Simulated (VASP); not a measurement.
A run of VASP 6.6.1 is set up as follows.

INCAR

```
PREC = Accurate ; ENCUT = 600
EDIFF = 1E-6 ; ISMEAR = 0
SIGMA = 0.2 ; LREAL = False
LASPH = True ; NELM = 120
ALGO = Normal ; ISIF = 2
LWAVE = False ; LCHARG = False
GGA = PE ; NBANDS = 24
GGA_COMPAT = False
```

KPOINTS

```
regular mesh
0
Gamma
  7 7 2
```

POSCAR

```
MgCd2Se
1.0
    3.2255007722      0.0000000000      0.0000000000
   -1.6127503861      2.7933656087      0.0000000000
    0.0000000000      0.0000000000     10.1336245086
Mg Cd Se
1 2 1
Direct
    0.0000000000      0.0000000000      0.5000000000
    0.6666666667      0.3333333333      0.2688132235
    0.6666666667      0.3333333333      0.7311867765
    0.6666666667      0.3333333333      0.0000000000
```

Potentials or basis: VASP PAW PBE potentials, release 64 (Mg, Cd, Se).

The run is started by

```sh
$ cat potpaw_PBE.64/Mg/POTCAR potpaw_PBE.64/Cd/POTCAR potpaw_PBE.64/Se/POTCAR > POTCAR
$ mpirun -np 1 vasp_std > vasp.out
```

Q: Estimate the pressure.

A: 0.2 GPa.

Q: What does it give for the band gap on the k mesh?

A: Zero (bands 16 and 17 overlap by 2.46 eV).

Q: Predict the largest force.

A: 0.010 eV/Å.

Forces in eV/Å, atoms in the order of the input:
```
Mg   0.000  0.000  0.000
Cd   0.000  0.000  0.010
Cd   0.000  0.000 -0.010
Se   0.000  0.000  0.000
```

Time and hardware: the PBE single point behind this (4 atoms in its input) took 48 s of wall time on one MPI rank of Intel Xeon (Emerald Rapids). The host was shared with other jobs, which can slow a run.
